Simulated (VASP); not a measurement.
# Ni (P2_1/m) in VASP: a series of runs

Ni is run at these levels: PBEsol; tasks: single point.

All numbers are computed with VASP 6.6.1; they aren't measurements. Logs are shortened: lines on timing, memory, paths and dates and some standing lists are left out, and cuts for length are marked.

**1. The cell of the first run**

Symmetry: P2_1/m, No. 11, monoclinic system. Conventional cell: a = 2.395 Å, b = 4.073 Å, c = 2.449 Å, α = 90.00°, β = 117.84°, γ = 90.00°. Within 3.2 Å of Ni (site symmetry m) lie 12 Ni at 2.40 to 2.50 Å.

**2. Single point, PBEsol, collinear spin, antiferromagnetic start**

INCAR

```
SYSTEM = Ni
ALGO = Normal
EDIFF = 1E-6
ENCUT = 520
GGA = PS
ISIF = 2
ISMEAR = -1
ISPIN = 2
LASPH = .True.
LCHARG = .False.
LMAXMIX = 4
LORBIT = 11
LREAL = .False.
LWAVE = .False.
MAGMOM = 1.5 -1.5
NBANDS = 21
NELM = 150
PREC = Accurate
SIGMA = 0.05
```

KPOINTS

```
k-points
0
Gamma
  16 16 9
  0 0 0
```

POSCAR

```
Ni
1.0
    2.4480200000     -0.0612005000      0.0000000000
   -1.2770112500      2.1506502500      0.0000000000
    0.0000000000      0.0000000000      4.0728100000
Ni
2
Direct
    0.3333333333      0.6666666667      0.2500000000
    0.6666666667      0.3333333333      0.7500000000
```

Potentials or basis: VASP PAW PBE potentials, release 64 (Ni).

Started as:

```
$ cat potpaw_PBE.64/Ni/POTCAR > POTCAR
$ mpirun -np 1 vasp_std > vasp.out
```

OUTCAR:

```text
SYSTEM = Ni
   EDIFF = 1E-6
   ENCUT = 520
   GGA = PS
   ISIF = 2
   ISMEAR = -1
   ISPIN = 2
   LASPH = .True.
   LORBIT = 11
   LREAL = .False.
   NELM = 150
   PREC = Accurate

 ion  position               nearest neighbor table
   1  0.333  0.667  0.250-   2 2.46   2 2.46   2 2.48   2 2.48   2 2.50   2 2.50
   2  0.667  0.333  0.750-   1 2.46   1 2.46   1 2.48   1 2.48   1 2.50   1 2.50

  LATTYP: Found a simple monoclinic cell.
 ALAT       =     2.3952164308
 B/A-ratio  =     1.7003933121
 C/A-ratio  =     1.0223647664
 COS(beta)  =    -0.4669402895

  Lattice vectors:

 A1 = (   1.1710087500,   2.0894497500,   0.0000000000)
 A2 = (   0.0000000000,   0.0000000000,  -4.0728100000)
 A3 = (  -2.4480200000,   0.0612005000,   0.0000000000)

Analysis of symmetry for initial positions (statically):
=====================================================================
 Subroutine PRICEL returns:
 Original cell was already a primitive cell.

 Routine SETGRP: Setting up the symmetry group for a
 simple monoclinic supercell.

 Subroutine GETGRP returns: Found  4 space group operations
 (whereof  2 operations were pure point group operations)
 out of a pool of  4 trial point group operations.

The static configuration has the point symmetry S_2 .
 The point group associated with its full space group is C_2h.

Analysis of symmetry for dynamics (positions and initial velocities):
=====================================================================
 Subroutine PRICEL returns:
 Original cell was already a primitive cell.

 Routine SETGRP: Setting up the symmetry group for a
 simple monoclinic supercell.

 Subroutine GETGRP returns: Found  4 space group operations
 (whereof  2 operations were pure point group operations)
 out of a pool of  4 trial point group operations.

The dynamic configuration has the point symmetry S_2 .
 The point group associated with its full space group is C_2h.

Analysis of structural, dynamic, and magnetic symmetry:
=====================================================================
 Subroutine PRICEL returns:
 Original cell was already a primitive cell.

 Routine SETGRP: Setting up the symmetry group for a
 simple monoclinic supercell.

 Subroutine GETGRP returns: Found  4 space group operations
 (whereof  2 operations were pure point group operations)
 out of a pool of  4 trial point group operations.

The overall configuration has the point symmetry S_2 .
 The point group associated with its full space group is C_2h.

 Subroutine INISYM returns: Found  4 space group operations
 (whereof  2 operations are pure point group operations),
 and found     1 'primitive' translations

----------------------------------------------------------------------------------------

                                     Primitive cell

  volume of cell :      21.1244

  direct lattice vectors                    reciprocal lattice vectors
     2.448020000 -0.061200500  0.000000000     0.414648637  0.246209710  0.000000000
    -1.277011250  2.150650250  0.000000000     0.011799549  0.471981977  0.000000000
     0.000000000  0.000000000  4.072810000     0.000000000  0.000000000  0.245530727

  length of vectors
     2.448784887  2.501210553  4.072810000     0.482237197  0.472129449  0.245530727

  position of ions in fractional coordinates (direct lattice)
     0.333333333  0.666666667  0.250000000
     0.666666667  0.333333333  0.750000000

  ion indices of the primitive-cell ions
   primitive index   ion index
                 1           1
                 2           2

----------------------------------------------------------------------------------------

 KPOINTS: k-points

Automatic generation of k-mesh.
 Grid dimensions read from file:
 generate k-points for:   16   16    9

 Generating k-lattice:

  Cartesian coordinates                     Fractional coordinates (reciprocal lattice)
     0.025915540  0.015388107  0.000000000     0.062500000  0.000000000  0.000000000
     0.000737472  0.029498874  0.000000000     0.000000000  0.062500000  0.000000000
     0.000000000  0.000000000  0.027281192     0.000000000  0.000000000  0.111111111

  Length of vectors
     0.030139825  0.029508091  0.027281192

  Shift w.r.t. Gamma in fractional coordinates (k-lattice)
     0.000000000  0.000000000  0.000000000

 Subroutine IBZKPT returns following result:
 ===========================================

 Found    650 irreducible k-points:

 Following reciprocal coordinates:
            Coordinates               Weight
  0.000000  0.000000  0.000000      1.000000
  0.062500 -0.000000  0.000000      2.000000
  0.125000 -0.000000  0.000000      2.000000
  0.187500 -0.000000  0.000000      2.000000
  0.250000 -0.000000  0.000000      2.000000
  0.312500 -0.000000  0.000000      2.000000
[... 16 lines left out ...]
 -0.187500  0.062500  0.000000      2.000000
 -0.125000  0.062500  0.000000      2.000000
 [... further k-points ...]
   k-points           NKPTS =    650   k-points in BZ     NKDIM =    650   number of bands    NBANDS=     21
   number of dos      NEDOS =    301   number of ions     NIONS =      2
   total plane-waves  NPLWV =  10800
   dimension x,y,z NGX =    18 NGY =   20 NGZ =   30
   dimension x,y,z NGXF=    36 NGYF=   40 NGZF=   60
   ions per type =               2
   NGX,Y,Z   is equivalent  to a cutoff of  12.22, 13.29, 12.25 a.u.
   NGXF,Y,Z  is equivalent  to a cutoff of  24.44, 26.59, 24.49 a.u.
 SYSTEM =  Ni
   PREC   = accura    normal or accurate (medium, high low for compatibility)
   ISTART =      0    job   : 0-new  1-cont  2-samecut
   ICHARG =      2    charge: 1-file 2-atom 10-const
   ISPIN  =      2    spin polarized calculation?
   LNONCOLLINEAR =      F non collinear calculations
   LSORBIT =      F    spin-orbit coupling
   LASPH  =      T    aspherical Exc in radial PAW
   ENCUT  =  520.0 eV  38.22 Ry    6.18 a.u.   4.55  4.65  7.57*2*pi/ulx,y,z
   NELM   =    150;   NELMIN=  2; NELMDL= -5     # of ELM steps
   EDIFF  = 0.1E-05   stopping-criterion for ELM
   LREAL  =      F    real-space projection
   EDIFFG = 0.1E-04   stopping-criterion for IOM
   NSW    =      0    number of steps for IOM
   IBRION =     -1    ionic relax: 0-MD 1-quasi-New 2-CG
   NFREE  =      0    steps in history (QN), initial steepest desc. (CG)
   ISIF   =      2    stress and relaxation
   ISYM   =      2    0-nonsym 1-usesym 2-fastsym
   POTIM  = 0.5000    time-step for ionic-motion
   TEBEG  =    0.0;   TEEND  =   0.0 temperature during run
   PSTRESS=    0.0 pullay stress
   NELECT =      20.0000    total number of electrons
   NUPDOWN=      -1.0000    fix difference up-down
   EMIN   =  10.00;   EMAX   =-10.00  energy-range for DOS
   EFERMI =   0.00;   METHOD = LEGACY
   ISMEAR =    -1;   SIGMA  =   0.05  broadening in eV -4-tet -1-fermi 0-gaus
   EFERMI_NEDOS =   21; number of points for ismear=-14 and -15
   IALGO  =     38    algorithm
   IMIX   =      4    mixing-type and parameters
     AMIX     =   0.40;   BMIX     =  1.00
     AMIX_MAG =   1.60;   BMIX_MAG =  1.00
  volume/ion in A,a.u.               =      10.56        71.28
  Fermi-wavevector in a.u.,A,eV,Ry     =   1.607522  3.037776 35.159183  2.584127
  Thomas-Fermi vector in A             =   2.703537
   LORBIT       =     11    0 simple, 1 ext, 2 COOP (PROOUT), +10 PAW based schemes
   GGA     = PS    functional components
   LHFCALC =     F    Hartree Fock is set to
   AEXX    =    0.0000 exact exchange contribution
   IVDW    =     0    specifies the selected vdW correction
   LEPSILON=     F    determine dielectric tensor
   LRPA    =     F    only Hartree local field effects (RPA)
 spin polarized calculation
  energy-cutoff  :      520.00
  volume of cell :       21.12
 maximum number of plane-waves:       584
   NGX =  9   NGY =  9   NGZ = 15

 number of electron      20.0000006 magnetization      -0.0000000

 number of electron      20.0000006 magnetization       0.0000000

 Free energy of the ion-electron system (eV)
  ---------------------------------------------------
  ext. energy  EPLUGINS =         0.00000000
  ---------------------------------------------------
  free energy    TOTEN  =       -12.12058647 eV

  energy without entropy =      -12.06242856  energy(sigma->0) =      -12.09150752

 E-fermi :   9.4487     XC(G=0): -13.6080

 val. band max:        9.4486461988   @ k =  -0.0625   0.1875   0.4444
 cond. band min:       9.4489722930   @ k =   0.0625   0.3125   0.0000
 fundamental gap:      0.0003260942
 Fermi energy:         9.4487302523

 spin component 1

 k-point     1 :       0.0000    0.0000    0.0000
  band No.  band energies     occupation
      1       0.3402      1.00000
      2       4.7922      1.00000
      3       7.2705      1.00000
      4       7.4101      1.00000
      5       7.6515      1.00000
      6       7.7717      1.00000
[... 13 lines left out ...]
     20      37.3227      0.00000
     21      40.2550      0.00000
[... 529 lines left out ...]
 k-point    24 :      -0.1250    0.0625    0.0000
  band No.  band energies     occupation
      1       0.7604      1.00000
      2       5.0592      1.00000
      3       7.1500      1.00000
      4       7.5331      1.00000
      5       7.7203      1.00000
      6       7.7325      1.00000
[... 13 lines left out ...]
     20      38.9641      0.00000
     21      39.1141      0.00000

 [... further k-points ...]

 spin component 2

 k-point     1 :       0.0000    0.0000    0.0000
  band No.  band energies     occupation
      1       0.3402      1.00000
      2       4.7922      1.00000
      3       7.2705      1.00000
      4       7.4101      1.00000
      5       7.6515      1.00000
      6       7.7717      1.00000
[... 13 lines left out ...]
     20      37.3227      0.00000
     21      40.2156      0.00000
[... 529 lines left out ...]
 k-point    24 :      -0.1250    0.0625    0.0000
  band No.  band energies     occupation
      1       0.7604      1.00000
      2       5.0592      1.00000
      3       7.1500      1.00000
      4       7.5331      1.00000
      5       7.7203      1.00000
      6       7.7325      1.00000
[... 13 lines left out ...]
     20      38.9641      0.00000
     21      39.1141      0.00000

 [... further k-points ...]
[... 5 lines left out ...]
  --------------------------------------------------------------------------------------
  -------------------------------------------------------------------------------------
  Total       -0.4168664     -0.3007537     -0.7031480      0.6658712      0.0000000      0.0000000
  in kB      -31.6172299    -22.8106598    -53.3302494     50.5029963      0.0000000      0.0000000
  external PRESSURE =     -35.9193797 kB  Pullay stress =       0.0000000 kB

 VOLUME and BASIS-vectors are now :
 -----------------------------------------------------------------------------
  energy-cutoff  :      520.00
  volume of cell :       21.12
      direct lattice vectors                 reciprocal lattice vectors
     2.448020000 -0.061200500  0.000000000     0.414648637  0.246209710  0.000000000
    -1.277011250  2.150650250  0.000000000     0.011799549  0.471981977  0.000000000
     0.000000000  0.000000000  4.072810000     0.000000000  0.000000000  0.245530727

 POSITION                                       TOTAL-FORCE (eV/Angst)
 -----------------------------------------------------------------------------------
     -0.03533      1.41337      1.01820         0.114375      0.002875     -0.000000
      1.20634      0.67608      3.05461        -0.114375     -0.002875      0.000000
 -----------------------------------------------------------------------------------
    total drift:                                0.000000     -0.000000      0.000000

  FREE ENERGIE OF THE ION-ELECTRON SYSTEM (eV)
  ---------------------------------------------------
  free  energy   TOTEN  =       -12.1205864714 eV

  energy  without entropy=      -12.0624285626  energy(sigma->0) =      -12.09150752

 total charge

# of ion       s       p       d       tot
------------------------------------------
    1        0.509   0.524   8.339   9.373
    2        0.509   0.524   8.339   9.373
--------------------------------------------------
tot          1.019   1.049  16.679  18.746

 magnetization (x)

# of ion       s       p       d       tot
------------------------------------------
    1       -0.001  -0.000   0.170   0.169
    2        0.001   0.000  -0.170  -0.169
--------------------------------------------------
tot          0.000   0.000   0.000   0.000
```

It took 8.4 min on 1 thread of Intel Xeon Platinum 8259CL at 2.50GHz (Skylake/Cascade Lake), shared host; peak memory 0.46 GiB.

What came out:

```yaml
Free_energy: -12.1206 eV
Pressure: -3.6 GPa
Largest_force: 0.114 eV/Å
Band_gap_on_the_k_mesh: zero (filled and empty bands overlap)
Net_moment: 0.00 μB per cell
Site_moments: Ni +0.17, -0.17 μB
Valence_electrons_inside_the_program's_atomic_spheres: Ni 9.37
```

Forces on the atoms (eV/Å):
```
Ni   0.114  0.003  0.000
Ni  -0.114 -0.003  0.000
```

Stress tensor (GPa, compression positive):
```
-3.16  5.05  0.00
 5.05 -2.28  0.00
 0.00  0.00 -5.33
```

Caveat: the cell stands under tension; the PAW data sets were made with another functional, which shifts forces and pressure a little.

[end of part 1 of 2]
